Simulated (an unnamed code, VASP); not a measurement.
## One calculation of As, two programs

File INCAR:

```
SYSTEM = As
  PREC = Accurate
  ENCUT = 520
  EDIFF = 1E-6
  ISMEAR = -1
  SIGMA = 0.02
  LREAL = .FALSE.
  LASPH = .TRUE.
  NELM = 60
  ALGO = Normal
  ISIF = 2
  LWAVE = .FALSE.
  LCHARG = .FALSE.
  LDIPOL = .TRUE.
  IDIPOL = 3
  DIPOL = 0.5 0.5 0.347
  GGA = PE
  NBANDS = 12
```

File KPOINTS:

```
regular mesh
0
G
  12 12 1
  0 0 0
```

File POSCAR:

```
As
1.0
    3.6463993912      0.0000000000      0.0000000000
   -1.8231996956      3.1578745052      0.0000000000
    0.0000000000      0.0000000000     26.4156438000
As
2
Direct
    0.3333333333      0.6666666667      0.3209572418
    0.6666666667      0.3333333333      0.3721101708
```

Input for the unnamed code:

```yaml
crystal:
  lattice:
    - [3.6463993912, 0.0, 0.0]
    - [-1.8231996956, 3.1578745052, 0.0]
    - [0.0, 0.0, 26.4156438]
  atoms:
    - { symbol: As, position: [0.3333333333, 0.6666666667, 0.3209572418] }
    - { symbol: As, position: [0.6666666667, 0.3333333333, 0.3721101708] }
  periodic: [true, true, false]
kpoints:
  mp_grid: { grid: [12, 12, 1] }
  band_path:
    path:
      - [0.0, 0.0, 0.0]
      - [0.5, 0.0, 0.0]
      - [0.3333333333, 0.3333333333, 0.0]
      - [-0.125, 0.244792, 0.0]
      - [0.0, 0.307292, 0.0]
    npoints: 1
hamiltonian:
  xc: pbe
scf:
  occupations: { method: fermi_dirac, width: 0.02 }
  n_extra_bands: 4
output:
  forces: true
  stress: true
  eigenvalues: true
```

Change from the starting cell: hydrostatic strain +2.0%.

Alike in both runs: task single point; functional PBE; k mesh 12 × 12 × 1; occupations fermi-dirac, width 0.02 eV; no spin polarisation.

|  | VASP | unnamed code |
| --- | --- | --- |
| version | VASP 6.6.1 | unnamed code |
| potentials or method | VASP PAW PBE potentials, release 64 (As) | plane waves, PAW |
| plane-wave cutoff (eV) | 520 | 420 |
| valence electrons in the cell | 10 | 30 |

VASP gave:

| Item | Value |
| --- | --- |
| gap on the k mesh at the Fermi level (eV) | 1.82 |
| rms of the force components (eV/Å) | 0.258 |

**Question.** What did the unnamed code give for the same quantities?

**Answer.** gap on the k mesh at the Fermi level (eV): 1.85; rms of the force components (eV/Å): 0.207.

Atom by atom the forces differ by 0.051 eV/Å (rms over components). VASP's potentials hold 10 valence electrons a cell and the unnamed code's 30, so a difference there can come from the potentials and not from the codes.

How long it took:

- unnamed code: 2.8 s of wall time on 2 threads of an AMD EPYC 7R13 (Zen 3), started by `dft run input.yaml --threads 2 --pin off --max-ram 20275MiB --backend cpu --events-out ev --progress --plain --runs-dir out`.

Each run was timed once on a shared host, so it is rough. A time includes anything else that the run computed. The unnamed code was a development build. These times show the scale of the cost.
